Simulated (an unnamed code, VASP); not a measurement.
# Two plane-wave programs on C

The input INCAR:

```
PREC     = Accurate       # precision mode
ENCUT    = 1300           # plane-wave cutoff, eV
EDIFF    = 1E-6           # SCF threshold, eV
ISMEAR   = 0              # smearing method
SIGMA    = 0.05           # smearing width, eV
LREAL    = False          # projectors in reciprocal space
LASPH    = True           # aspherical terms in the spheres
NELM     = 120            # most SCF steps
ALGO     = Normal         # electronic algorithm
ISIF     = 2              # what is computed and relaxed
LWAVE    = False          # write WAVECAR
LCHARG   = True           # write CHGCAR
GGA      = CA             # functional
LELF     = True           # ELF
LVHAR    = True         
NBANDS   = 36             # bands
GGA_COMPAT= False
```

File KPOINTS:

```
Automatic mesh
0
Gamma
  12 12 2
```

POSCAR

```
C
1.0
    2.4921382545      0.0000000000      0.0000000000
   -1.2460691272      2.1582550381      0.0000000000
    0.0000000000      0.0000000000     12.9064000000
C
12
Direct
    0.0000000000      0.0000000000      0.1868599868
    0.0000000000      0.0000000000      0.6868599868
    0.0000000000      0.0000000000      0.3131400132
    0.0000000000      0.0000000000      0.8131400132
    0.3333333333      0.6666666667      0.5207718743
    0.6666666667      0.3333333333      0.0207718743
    0.3333333333      0.6666666667      0.9792281257
    0.6666666667      0.3333333333      0.4792281257
    0.3333333333      0.6666666667      0.6450609412
    0.6666666667      0.3333333333      0.1450609412
    0.3333333333      0.6666666667      0.8549390588
    0.6666666667      0.3333333333      0.3549390588
```

Input for the unnamed code:

```yaml
crystal:
  lattice:
    - [2.4921382545, 0.0, 0.0]
    - [-1.2460691272, 2.1582550381, 0.0]
    - [0.0, 0.0, 12.9064]
  atoms:
    - { symbol: C, position: [0.0, 0.0, 0.1868599868] }
    - { symbol: C, position: [0.0, 0.0, 0.6868599868] }
    - { symbol: C, position: [0.0, 0.0, 0.3131400132] }
    - { symbol: C, position: [0.0, 0.0, 0.8131400132] }
    - { symbol: C, position: [0.3333333333, 0.6666666667, 0.5207718743] }
    - { symbol: C, position: [0.6666666667, 0.3333333333, 0.0207718743] }
    - { symbol: C, position: [0.3333333333, 0.6666666667, 0.9792281257] }
    - { symbol: C, position: [0.6666666667, 0.3333333333, 0.4792281257] }
    - { symbol: C, position: [0.3333333333, 0.6666666667, 0.6450609412] }
    - { symbol: C, position: [0.6666666667, 0.3333333333, 0.1450609412] }
    - { symbol: C, position: [0.3333333333, 0.6666666667, 0.8549390588] }
    - { symbol: C, position: [0.6666666667, 0.3333333333, 0.3549390588] }
basis:
  ecutwfc: 520.0
kpoints:
  mp_grid: { grid: [12, 12, 2] }
hamiltonian:
  xc: lda
  pseudopotentials: { kind: paw, paw: { folder: soft_1 } }
scf:
  occupations: { method: gaussian, width: 0.05 }
output:
  forces: true
  stress: true
  eigenvalues: true
```

Alike in both runs: task single point; functional LDA; k mesh 12 × 12 × 2; occupations gaussian, width 0.05 eV; no spin polarisation.

|  | VASP | unnamed code |
| --- | --- | --- |
| version | VASP 6.6.1 | unnamed code |
| potentials or method | VASP PAW LDA potentials, release 64 (C_h) | scalar-relativistic, plane waves, PAW |
| plane-wave cutoff (eV) | 1300 | 520 |
| valence electrons in the cell | 48 | 48 |

|  | VASP | unnamed code | unnamed code less VASP |
| --- | --- | --- | --- |
| gap on the k mesh at the Fermi level (eV) | 4.21 | 4.21 | 0.000 |
| least direct gap on the mesh (eV) | 4.21 | 4.21 | 0.000 |
| pressure (GPa) | -18.8 | -19.7 | -0.88 |
| traceless stress, the component that is largest in VASP (GPa) | -35.05 | -34.96 | +0.091 |
| rms of the force components (eV/Å) | 0.059 | 0.064 | +0.0044 |

The unnamed code warns that its potentials were made for another functional, while VASP's fit it. LDA's correlation is that of Perdew and Zunger in VASP and of Perdew and Wang (1992) in the unnamed code. Atom by atom the forces differ by 0.005 eV/Å (rms over components).

Time and hardware:

|  | unnamed code | VASP |
| --- | --- | --- |
| wall time | 7.1 s | not given |
| run on | 2 threads | 1 core |
| processor | Arm Neoverse N1 | Intel Xeon Platinum 8559C (Emerald Rapids) |
| launch command | `dft run input.yaml --threads 2 --pin off --max-ram 4096MiB --backend cpu --events-out ev --progress --plain --runs-dir out` | `mpirun -np 1 vasp_std > vasp.out` |

Each run was timed once on a shared host, so it is rough. A time includes anything else that the run computed. The unnamed code was a development build.
